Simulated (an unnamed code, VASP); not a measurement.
# One calculation of Se, two programs

The input INCAR:

```
SYSTEM = Se
PREC     = Accurate       ! precision mode
ENCUT    = 500            ! plane-wave cutoff, eV
EDIFF    = 1E-6           ! SCF threshold, eV
ISMEAR   = -1             ! smearing method
SIGMA    = 0.025          ! smearing width, eV
LREAL    = .FALSE.        ! projectors in reciprocal space
LASPH    = .TRUE.         ! aspherical terms in the spheres
NELM     = 200            ! most SCF steps
ALGO     = Normal         ! electronic algorithm
ISIF     = 2              ! what is computed and relaxed
LWAVE    = .FALSE.        ! write WAVECAR
LCHARG   = .TRUE.         ! write CHGCAR
MAGMOM   = 0 0 0 0 0 0 0 0 0 ! initial moments
LORBIT   = 11             ! projections on sites
LSORBIT  = .TRUE.         ! spin-orbit coupling
GGA_COMPAT= .FALSE.      
LORBMOM  = .TRUE.       
GGA      = LIBXC          ! functional
LIBXC1   = GGA_X_B88    
LIBXC2   = GGA_C_PBE    
LVHAR    = .TRUE.       
NBANDS   = 31             ! bands
```

File KPOINTS:

```
regular mesh
0
G
  6 5 4
  0 0 0
```

The input POSCAR:

```
Se
1.0
    4.3115100000     -0.0652550000     -0.0105490000
   -2.2122670000      3.8443770000      0.0367270000
   -0.0119680000      0.0412040000      4.9777660000
Se
3
Direct
    0.7746000000      0.7746000000      0.0000000000
    0.0000000000      0.2254000000      0.6666666667
    0.2254000000      0.0000000000      0.3333333333
```

input.yaml

```yaml
crystal:
  lattice:
    - [4.31151, -0.065255, -0.010549]
    - [-2.212267, 3.844377, 0.036727]
    - [-0.011968, 0.041204, 4.977766]
  atoms:
    - { symbol: Se, position: [0.7746, 0.7746, 0.0] }
    - { symbol: Se, position: [0.0, 0.2254, 0.6666666667] }
    - { symbol: Se, position: [0.2254, 0.0, 0.3333333333] }
hamiltonian:
  xc: { exchange: b88, correlation: pbe }
  pseudopotentials: { kind: nc_fr }
magnetization:
  noncollinear: true
  spin_orbit: true
kpoints:
  mp_grid: { grid: [6, 5, 4] }
  band_path:
    path:
      - [[0.5, -0.5, 0.0], [0.0, 0.0, 0.0], [0.0, 0.0, -0.5]]
      - [[0.5, -0.5, -0.5], [0.0, 0.0, 0.0], [0.0, 0.5, 0.5]]
      - [[0.5, 0.0, 0.5], [0.0, 0.0, 0.0], [0.0, 0.5, 0.0]]
      - [[0.5, 0.0, 0.0], [0.0, 0.0, 0.0]]
    npoints: 14
scf:
  occupations: { method: fermi_dirac, width: 0.025 }
  n_extra_bands: 4
  algorithm: direct_min
output:
  forces: true
  stress: true
  eigenvalues: true
  fatbands: false
```

Alike in both runs: functional b88 exchange, pbe correlation; k mesh 6 × 5 × 4; occupations fermi-dirac, width 0.025 eV; non-collinear spin, spin-orbit coupling.

|  | VASP | unnamed code |
| --- | --- | --- |
| version | VASP 6.6.1 | unnamed code |
| potentials or method | VASP PAW PBE potentials, release 64 (Se) | PseudoDojo standard (PBE files) |
| plane-wave cutoff (eV) | 500 | 1170 |
| valence electrons in the cell | 18 | 48 |
| task | single point | band structure |

```csv
,VASP,unnamed code,unnamed code less VASP
pressure (GPa),2.8,2.7,-0.02
"traceless stress, the component that is largest in VASP (GPa)",1.10,1.17,+0.072
```

VASP's potentials were made for PBE, not for b88 exchange, pbe correlation. With one functional, cell and mesh, what is left measures potentials, basis and numerics. VASP's potentials hold 18 valence electrons a cell and the unnamed code's 48, so a difference there can come from the potentials and not from the codes.

Noted on the unnamed code's run: the potentials were made for another functional, which shifts forces and pressure.

Cost of the runs:

|  | VASP | unnamed code |
| --- | --- | --- |
| wall time | not given | 10 min |
| run on | 1 core | 2 threads |
| processor | Intel Xeon 6975P-C (Granite Rapids) | Arm Neoverse V1 |
| launch command | `mpirun -np 1 vasp_ncl > vasp.out` | `dft run input.yaml --threads 2 --pin off --max-ram 5120MiB --backend cpu --events-out ev --progress --plain --runs-dir out` |

Each run was timed once on a shared host, so it is rough. A time includes anything else that the run computed. The unnamed code was a development build. These times show the scale of the cost.
